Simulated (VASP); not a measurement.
Set up this calculation in VASP 6.6.1, as the native input.

```yaml
Task: single point
Functional: PBE
Potentials_or_basis: VASP PAW PBE potentials, release 64 (Ta_pv, N)
Cutoff: 520 eV
k_mesh: 9 × 9 × 8
Occupations: gaussian, width 0.15 eV
Spin: no spin polarisation
Dipole_correction: no
Further_INCAR_settings: ALGO = Normal; EDIFF = 1e-07; NBANDS = 50
```

The structure of Ta2N lies in POSCAR:

```
Ta2N
1.0
    5.3140726747      0.0000000000      0.0000000000
   -2.6570363373      4.6021219338      0.0000000000
    0.0000000000      0.0000000000      4.9556489437
Ta N
6 3
Direct
    0.6435499110      0.6435499110      0.7528547364
    0.0000000000      0.3564500890      0.7528547364
    0.3564500890      0.0000000000      0.7528547364
    0.3564500890      0.3564500890      0.2471452636
    0.0000000000      0.6435499110      0.2471452636
    0.6435499110      0.0000000000      0.2471452636
    0.6666666667      0.3333333333      0.5000000000
    0.3333333333      0.6666666667      0.5000000000
    0.0000000000      0.0000000000      0.0000000000
```

This cell differs from its parent crystal: atoms shifted along a free coordinate, c/a of the conventional cell at fixed volume 0.9326.

The input as run:

INCAR

```
SYSTEM = Ta2N
PREC     = Accurate       ! precision mode
ENCUT    = 520            ! plane-wave cutoff, eV
EDIFF    = 1E-7           ! SCF threshold, eV
ISMEAR   = 0              ! smearing method
SIGMA    = 0.15           ! smearing width, eV
LREAL    = .FALSE.        ! projectors in reciprocal space
LASPH    = .TRUE.         ! aspherical terms in the spheres
NELM     = 80             ! most SCF steps
ALGO     = Normal         ! electronic algorithm
ISIF     = 2              ! what is computed and relaxed
LWAVE    = .FALSE.        ! write WAVECAR
LCHARG   = .TRUE.         ! write CHGCAR
GGA      = PE             ! functional
LELF     = .TRUE.         ! ELF
LVHAR    = .TRUE.       
NBANDS   = 50             ! bands
```

KPOINTS

```
regular mesh
0
G
  9 9 8
  0 0 0
```

Potentials or basis: VASP PAW PBE potentials, release 64 (Ta_pv, N).

Launch:

```sh
$ cat potpaw_PBE.64/Ta_pv/POTCAR potpaw_PBE.64/N/POTCAR > POTCAR
$ mpirun -np 1 vasp_std > vasp.out
```

Results of the run:

```yaml
Pressure: 4.2 GPa
Largest_force: 3.019 eV/Å
Band_gap_on_the_k_mesh: zero (an odd number of electrons rules out a gap without spin polarisation)
```

Caveat: the cell stands under pressure; spin-orbit coupling is left out, which moves the levels of the heavy elements; forces of over 1 eV/Å act on the atoms, so gaps and moduli don't describe the material at rest.

It took 12 min on 1 thread of Intel Xeon 8259CL, with other jobs on the host, peak memory 0.46 GiB.
